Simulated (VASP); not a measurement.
A run of VASP 6.6.1:

INCAR

```
SYSTEM = SiO
PREC     = Accurate       ! precision mode
ENCUT    = 520            ! plane-wave cutoff, eV
EDIFF    = 1E-7           ! SCF threshold, eV
ISMEAR   = 0              ! smearing method
SIGMA    = 0.1            ! smearing width, eV
LREAL    = .FALSE.        ! projectors in reciprocal space
LASPH    = .TRUE.         ! aspherical terms in the spheres
NELM     = 60             ! most SCF steps
ALGO     = Normal         ! electronic algorithm
ISIF     = 2              ! what is computed and relaxed
LWAVE    = .FALSE.        ! write WAVECAR
LCHARG   = .FALSE.        ! write CHGCAR
GGA      = PE             ! functional
NBANDS   = 30             ! bands
```

KPOINTS

```
Automatic mesh
0
G
  4 4 4
  0 0 0
```

POSCAR

```
SiO
1.0
    4.3584736334      0.0000000000      0.0000000000
    0.0000000000      4.3584736334      0.0000000000
    0.0000000000      0.0000000000      4.3584736334
Si O
4 4
Direct
    0.1340000000      0.1340000000      0.1340000000
    0.3660000000      0.8660000000      0.6340000000
    0.6340000000      0.3660000000      0.8660000000
    0.8660000000      0.6340000000      0.3660000000
    0.8445000000      0.8445000000      0.8445000000
    0.6555000000      0.1555000000      0.3445000000
    0.3445000000      0.6555000000      0.1555000000
    0.1555000000      0.3445000000      0.6555000000
```

Potentials or basis: VASP PAW PBE potentials, release 64 (Si, O).

Run with:

```console
$ cat potpaw_PBE.64/Si/POTCAR potpaw_PBE.64/O/POTCAR > POTCAR
$ mpirun -np 1 vasp_std > vasp.out
```

Hardware: 1 thread of Intel(R) Xeon(R) 6975P-C (Granite Rapids), on a shared host.

How long does it take, and how much memory?

Run time: 13 s on 1 thread of Intel(R) Xeon(R) 6975P-C (Granite Rapids), on a shared host, peak memory 0.17 GiB. Counts: scf iterations 16, k points 11.
